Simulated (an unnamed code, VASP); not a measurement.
**Two plane-wave programs on Pd**

```
Pd
1.0
    -1.34103    1.34103    4.64571
     1.34103   -1.34103    4.64571
     1.34103    1.34103   -4.64571
Pd
2
Direct
  0.13879 0.13879 0.00000
  0.86121 0.86121 0.00000
```

Alike in both runs: task relaxation of cell and atoms; functional PBE; k mesh 28 × 28 × 28; occupations gaussian, width 0.1 eV; no spin polarisation.

```csv
,VASP,unnamed code
version,VASP 6.6.1,unnamed code
potentials or method,"VASP PAW PBE potentials, release 64 (Pd)","scalar-relativistic, plane waves, PAW"
plane-wave cutoff (eV),600,420
valence electrons in the cell,20,36
```

```csv
,VASP,unnamed code,unnamed code less VASP
"gap on the k mesh at the Fermi level, each at its own relaxed structure (eV)",none,none,-
relaxed volume (Å³/atom),16.67,16.71,+0.043
relaxed length of the cell vector where the two differ most in proportion (Å),5.012,5.015,+0.0029
```

A gap of «none» marks a metal or a gap that the smearing closes. VASP's potentials hold 20 valence electrons a cell and the unnamed code's 36, so a difference there can come from the potentials and not from the codes.
